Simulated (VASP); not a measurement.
# GeSe (Pnma) in VASP: single point with r2SCAN+rVV10

Aim: the single point of GeSe with r2SCAN+rVV10.

Everything below comes from runs of VASP 6.6.1. Logs are shortened: lines on timing, memory, paths and dates and some standing lists are left out, and cuts for length are marked.

## Step 1: The cell of the first run

Symmetry: Pnma, No. 62, orthorhombic system. Conventional cell: a = 11.173 Å, b = 3.952 Å, c = 4.503 Å, α = 90.00°, β = 90.00°, γ = 90.00°. Within 3.5 Å of Ge (site symmetry m) lie 6 Se at 2.65 to 3.42 Å and 2 Ge at 3.49 Å. Se (site symmetry m) has 6 Ge at 2.65 to 3.42 Å within 3.5 Å.

## Step 2: Single point, r2SCAN+rVV10

File POSCAR:

```
GeSe
1.0
   11.1728036300      0.0000000000      0.0000000000
    0.0000000000      3.9523302000      0.0000000000
    0.0000000000      0.0000000000      4.5027650300
Ge Se
4 4
Direct
    0.6187868500      0.7500000000      0.3765543000
    0.8812131500      0.2500000000      0.8765543000
    0.3812131500      0.2500000000      0.6234457000
    0.1187868500      0.7500000000      0.1234457000
    0.1485530300      0.2500000000      0.5091818000
    0.6485530300      0.2500000000      0.9908182000
    0.3514469700      0.7500000000      0.0091818000
    0.8514469700      0.7500000000      0.4908182000
```

File INCAR.step1:

```
SYSTEM = GeSe
ALGO = Normal
EDIFF = 1E-5
ENCUT = 550
GGA = PE
GGA_COMPAT = .False.
ISMEAR = 0
LASPH = .True.
LCHARG = .False.
LREAL = .False.
LWAVE = .True.
NBANDS = 50
NELM = 120
PREC = Accurate
SIGMA = 0.1
```

File INCAR.step2:

```
SYSTEM = GeSe
ALGO = Normal
BPARAM = 11.95
CPARAM = 0.0093
EDIFF = 1E-6
ENCUT = 550
GGA_COMPAT = .False.
ISIF = 2
ISMEAR = 0
ISTART = 1
IVDW_NL = 2
LASPH = .True.
LCHARG = .False.
LMIXTAU = .True.
LREAL = .False.
LUSE_VDW = .True.
LWAVE = .False.
METAGGA = R2SCAN
NBANDS = 50
NELM = 120
PREC = Accurate
SIGMA = 0.1
```

File KPOINTS:

```
k-points
0
Gamma
  2 4 4
  0 0 0
```

Potentials or basis: VASP PAW PBE potentials, release 64 (Ge_d, Se).

Run with:

```sh
> cat potpaw_PBE.64/Ge_d/POTCAR potpaw_PBE.64/Se/POTCAR > POTCAR
> cp INCAR.step1 INCAR
> mpirun -np 1 vasp_std > vasp.out
> cp INCAR.step2 INCAR
> mpirun -np 1 vasp_std > vasp.out
```

OUTCAR:

```text
SYSTEM = GeSe
   BPARAM = 11.95
   EDIFF = 1E-6
   ENCUT = 550
   ISIF = 2
   ISMEAR = 0
   ISTART = 1
   IVDW_NL = 2
   LASPH = .True.
   LREAL = .False.
   METAGGA = R2SCAN
   NELM = 120
   PREC = Accurate

 ion  position               nearest neighbor table
   1  0.619  0.750  0.377-   8 2.65   6 2.65   6 2.65
   2  0.881  0.250  0.877-   6 2.65   8 2.65   8 2.65
   3  0.381  0.250  0.623-   5 2.65   7 2.65   7 2.65
   4  0.119  0.750  0.123-   7 2.65   5 2.65   5 2.65
   5  0.149  0.250  0.509-   3 2.65   4 2.65   4 2.65
   6  0.649  0.250  0.991-   2 2.65   1 2.65   1 2.65
   7  0.351  0.750  0.009-   4 2.65   3 2.65   3 2.65
   8  0.851  0.750  0.491-   1 2.65   2 2.65   2 2.65

  LATTYP: Found a simple orthorhombic cell.
 ALAT       =     3.9523302000
 B/A-ratio  =     1.1392684321
 C/A-ratio  =     2.8268902305

  Lattice vectors:

 A1 = (   0.0000000000,   3.9523302000,   0.0000000000)
 A2 = (   0.0000000000,   0.0000000000,   4.5027650300)
 A3 = (  11.1728036300,   0.0000000000,   0.0000000000)

Analysis of symmetry for initial positions (statically):
=====================================================================
 Subroutine PRICEL returns:
 Original cell was already a primitive cell.

 Routine SETGRP: Setting up the symmetry group for a
 simple orthorhombic supercell.

 Subroutine GETGRP returns: Found  8 space group operations
 (whereof  2 operations were pure point group operations)
 out of a pool of  8 trial point group operations.

The static configuration has the point symmetry S_2 .
 The point group associated with its full space group is D_2h.

Analysis of symmetry for dynamics (positions and initial velocities):
=====================================================================
 Subroutine PRICEL returns:
 Original cell was already a primitive cell.

 Routine SETGRP: Setting up the symmetry group for a
 simple orthorhombic supercell.

 Subroutine GETGRP returns: Found  8 space group operations
 (whereof  2 operations were pure point group operations)
 out of a pool of  8 trial point group operations.

The dynamic configuration has the point symmetry S_2 .
 The point group associated with its full space group is D_2h.

 Subroutine INISYM returns: Found  8 space group operations
 (whereof  2 operations are pure point group operations),
 and found     1 'primitive' translations

----------------------------------------------------------------------------------------

                                     Primitive cell

  volume of cell :     198.8358

  direct lattice vectors                    reciprocal lattice vectors
    11.172803630  0.000000000  0.000000000     0.089503050  0.000000000  0.000000000
     0.000000000  3.952330200  0.000000000     0.000000000  0.253015297  0.000000000
     0.000000000  0.000000000  4.502765030     0.000000000  0.000000000  0.222085761

  length of vectors
    11.172803630  3.952330200  4.502765030     0.089503050  0.253015297  0.222085761

  position of ions in fractional coordinates (direct lattice)
     0.618786850  0.750000000  0.376554300
     0.881213150  0.250000000  0.876554300
     0.381213150  0.250000000  0.623445700
     0.118786850  0.750000000  0.123445700
     0.148553030  0.250000000  0.509181800
     0.648553030  0.250000000  0.990818200
     0.351446970  0.750000000  0.009181800
     0.851446970  0.750000000  0.490818200

  ion indices of the primitive-cell ions
   primitive index   ion index
                 1           1
                 2           2
                 3           3
                 4           4
                 5           5
                 6           6
                 7           7
                 8           8

----------------------------------------------------------------------------------------

 KPOINTS: k-points

Automatic generation of k-mesh.
 Grid dimensions read from file:
 generate k-points for:    2    4    4

 Generating k-lattice:

  Cartesian coordinates                     Fractional coordinates (reciprocal lattice)
     0.044751525  0.000000000  0.000000000     0.500000000  0.000000000  0.000000000
     0.000000000  0.063253824  0.000000000     0.000000000  0.250000000  0.000000000
     0.000000000  0.000000000  0.055521440     0.000000000  0.000000000  0.250000000

  Length of vectors
     0.044751525  0.063253824  0.055521440

  Shift w.r.t. Gamma in fractional coordinates (k-lattice)
     0.000000000  0.000000000  0.000000000

 Subroutine IBZKPT returns following result:
 ===========================================

 Found     18 irreducible k-points:

 Following reciprocal coordinates:
            Coordinates               Weight
  0.000000  0.000000  0.000000      1.000000
  0.500000  0.000000  0.000000      1.000000
  0.000000  0.250000  0.000000      2.000000
  0.500000  0.250000  0.000000      2.000000
  0.000000  0.500000  0.000000      1.000000
  0.500000  0.500000  0.000000      1.000000
[... 10 lines left out ...]
  0.000000  0.500000  0.500000      1.000000
  0.500000  0.500000  0.500000      1.000000
   k-points           NKPTS =     18   k-points in BZ     NKDIM =     18   number of bands    NBANDS=     50
   number of dos      NEDOS =    301   number of ions     NIONS =      8
   total plane-waves  NPLWV =  97200
   dimension x,y,z NGX =    90 NGY =   30 NGZ =   36
   dimension x,y,z NGXF=   180 NGYF=   60 NGZF=   72
   ions per type =               4   4
   NGX,Y,Z   is equivalent  to a cutoff of  13.39, 12.62, 13.29 a.u.
   NGXF,Y,Z  is equivalent  to a cutoff of  26.78, 25.24, 26.58 a.u.
 SYSTEM =  GeSe
   PREC   = accura    normal or accurate (medium, high low for compatibility)
   ISTART =      1    job   : 0-new  1-cont  2-samecut
   ICHARG =      0    charge: 1-file 2-atom 10-const
   ISPIN  =      1    spin polarized calculation?
   LNONCOLLINEAR =      F non collinear calculations
   LSORBIT =      F    spin-orbit coupling
   LASPH  =      T    aspherical Exc in radial PAW
   ENCUT  =  550.0 eV  40.42 Ry    6.36 a.u.  21.36  7.56  8.61*2*pi/ulx,y,z
   NELM   =    120;   NELMIN=  2; NELMDL=  0     # of ELM steps
   EDIFF  = 0.1E-05   stopping-criterion for ELM
   LREAL  =      F    real-space projection
   EDIFFG = 0.1E-04   stopping-criterion for IOM
   NSW    =      0    number of steps for IOM
   IBRION =     -1    ionic relax: 0-MD 1-quasi-New 2-CG
   NFREE  =      0    steps in history (QN), initial steepest desc. (CG)
   ISIF   =      2    stress and relaxation
   ISYM   =      2    0-nonsym 1-usesym 2-fastsym
   POTIM  = 0.5000    time-step for ionic-motion
   TEBEG  =    0.0;   TEEND  =   0.0 temperature during run
   PSTRESS=    0.0 pullay stress
   NELECT =      80.0000    total number of electrons
   NUPDOWN=      -1.0000    fix difference up-down
   EMIN   =  10.00;   EMAX   =-10.00  energy-range for DOS
   EFERMI =   0.00;   METHOD = LEGACY
   ISMEAR =     0;   SIGMA  =   0.10  broadening in eV -4-tet -1-fermi 0-gaus
   EFERMI_NEDOS =   21; number of points for ismear=-14 and -15
   IALGO  =     38    algorithm
   IMIX   =      4    mixing-type and parameters
     AMIX     =   0.40;   BMIX     =  1.00
     AMIX_MAG =   1.60;   BMIX_MAG =  1.00
  volume/ion in A,a.u.               =      24.85       167.73
  Fermi-wavevector in a.u.,A,eV,Ry     =   1.208574  2.283874 19.873367  1.460651
  Thomas-Fermi vector in A             =   2.344178
   LORBIT       =      0    0 simple, 1 ext, 2 COOP (PROOUT), +10 PAW based schemes
   METAGGA = R2SCAN    functional components
   LHFCALC =     F    Hartree Fock is set to
   AEXX    =    0.0000 exact exchange contribution
   IVDW_NL    =     2    kernel type
   BPARAM     =11.9500
   IVDW    =     0    specifies the selected vdW correction
   LEPSILON=     F    determine dielectric tensor
   LRPA    =     F    only Hartree local field effects (RPA)
 non-spin polarized calculation
 Gauss-broadening in eV      SIGMA  =   0.10
  energy-cutoff  :      550.00
  volume of cell :      198.84
 maximum number of plane-waves:      5889
 NGX is ok and might be reduce to    90

 number of electron      79.9999993 magnetization

 Free energy of the ion-electron system (eV)
  ---------------------------------------------------
  ext. energy  EPLUGINS =         0.00000000
  ---------------------------------------------------
  free energy    TOTEN  =      -111.92398802 eV

  energy without entropy =     -111.92398802  energy(sigma->0) =     -111.92398802

 E-fermi :   3.6340     XC(G=0): -10.2124

 val. band max:        3.1078444659   @ k =   0.0000   0.0000   0.0000
 cond. band min:       4.2532902999   @ k =   0.0000   0.0000   0.0000
 fundamental gap:      1.1454458340
 Fermi energy:         3.6340470849

 k-point     1 :       0.0000    0.0000    0.0000
  band No.  band energies     occupation
      1     -21.8937      2.00000
      2     -21.8920      2.00000
      3     -21.8898      2.00000
      4     -21.8896      2.00000
      5     -21.8888      2.00000
      6     -21.8887      2.00000
[... 42 lines left out ...]
     49       8.1866      0.00000
     50       8.6051      0.00000

 k-point     2 :       0.5000    0.0000    0.0000
  band No.  band energies     occupation
      1     -21.8930      2.00000
      2     -21.8930      2.00000
      3     -21.8893      2.00000
      4     -21.8893      2.00000
      5     -21.8892      2.00000
      6     -21.8892      2.00000
[... 42 lines left out ...]
     49       8.5454      0.00000
     50       8.5456      0.00000

 k-point     3 :       0.0000    0.2500    0.0000
  band No.  band energies     occupation
      1     -21.8918      2.00000
      2     -21.8913      2.00000
      3     -21.8911      2.00000
      4     -21.8903      2.00000
      5     -21.8886      2.00000
      6     -21.8878      2.00000
[... 784 lines left out ...]
     49       8.8694      0.00000
     50       8.8694      0.00000

 k-point    18 :       0.5000    0.5000    0.5000
  band No.  band energies     occupation
      1     -21.8936      2.00000
      2     -21.8936      2.00000
      3     -21.8936      2.00000
      4     -21.8936      2.00000
      5     -21.8855      2.00000
      6     -21.8855      2.00000
[... 42 lines left out ...]
     49       9.9849      0.00000
     50       9.9849      0.00000

------------------------ aborting loop because EDIFF is reached ----------------------------------------

  FORCE on cell =-STRESS in cart. coord.  units (eV):
  Direction    XX          YY          ZZ          XY          YZ          ZX
  --------------------------------------------------------------------------------------
  -------------------------------------------------------------------------------------
  Total       -5.0702513     -5.5006483     -5.0042016      0.0000000     -0.0000000      0.0000000
  in kB      -40.8550172    -44.3230653    -40.3228025      0.0000000     -0.0000000      0.0000000
  external PRESSURE =     -41.8336283 kB  Pullay stress =       0.0000000 kB

 VOLUME and BASIS-vectors are now :
 -----------------------------------------------------------------------------
  energy-cutoff  :      550.00
  volume of cell :      198.84
      direct lattice vectors                 reciprocal lattice vectors
    11.172803630  0.000000000  0.000000000     0.089503050  0.000000000  0.000000000
     0.000000000  3.952330200  0.000000000     0.000000000  0.253015297  0.000000000
     0.000000000  0.000000000  4.502765030     0.000000000  0.000000000  0.222085761

 POSITION                                       TOTAL-FORCE (eV/Angst)
 -----------------------------------------------------------------------------------
      6.91358      2.96425      1.69554         0.561529      0.000000     -0.401927
      9.84562      0.98808      3.94692        -0.561529     -0.000000     -0.401927
      4.25922      0.98808      2.80723        -0.561529     -0.000000      0.401927
      1.32718      2.96425      0.55585         0.561529      0.000000      0.401927
      1.65975      0.98808      2.29273         0.214432     -0.000000     -0.422902
      7.24616      0.98808      4.46142         0.214432     -0.000000      0.422902
      3.92665      2.96425      0.04134        -0.214432     -0.000000     -0.422902
      9.51305      2.96425      2.21004        -0.214432     -0.000000      0.422902
 -----------------------------------------------------------------------------------
    total drift:                               -0.000000     -0.000000      0.000000

  FREE ENERGIE OF THE ION-ELECTRON SYSTEM (eV)
  ---------------------------------------------------
  free  energy   TOTEN  =      -111.9239880225 eV

  energy  without entropy=     -111.9239880225  energy(sigma->0) =     -111.92398802
```

It took 11 min on 1 thread of Oxide Virtual Turin-like, shared host; peak memory 0.73 GiB.

Results:

- Free energy: -111.9240 eV
- Pressure: -4.2 GPa
- Largest force: 0.691 eV/Å
- Band gap on the k mesh: 1.15 eV

Forces in eV/Å, atoms in the order of the input:
```
Ge   0.562  0.000 -0.402
Ge  -0.562  0.000 -0.402
Ge  -0.562  0.000  0.402
Ge   0.562  0.000  0.402
Se   0.214  0.000 -0.423
Se   0.214  0.000  0.423
Se  -0.214  0.000 -0.423
Se  -0.214  0.000  0.423
```

Levels at points of the mesh, in eV from the valence-band top:
| k point | band 38 | band 39 | band 40 | band 41 | band 42 | band 43 |
| --- | --- | --- | --- | --- | --- | --- |
| (0.00, 0.00, 0.00) | -0.78 | -0.46 | 0.00 | 1.15 | 3.02 | 3.22 |
| (0.50, 0.00, 0.00) | -1.40 | -0.15 | -0.15 | 2.72 | 2.72 | 2.97 |
| (0.00, 0.50, 0.00) | -1.23 | -0.89 | -0.89 | 1.56 | 1.56 | 1.80 |
| (0.50, 0.50, 0.00) | -1.30 | -1.30 | -1.30 | 1.95 | 1.95 | 1.95 |
| (0.00, 0.00, 0.50) | -0.72 | -0.18 | -0.18 | 1.64 | 1.64 | 2.32 |
| (0.50, 0.00, 0.50) | -0.33 | -0.32 | -0.32 | 1.68 | 1.68 | 2.43 |
| (0.00, 0.50, 0.50) | -1.97 | -1.10 | -1.10 | 3.12 | 3.12 | 3.62 |
| (0.50, 0.50, 0.50) | -1.22 | -1.22 | -1.22 | 3.01 | 3.01 | 3.01 |

Caveat: the cell stands under tension; the PAW data sets were made with another functional, which shifts forces and pressure a little. A k mesh can miss the band edges.
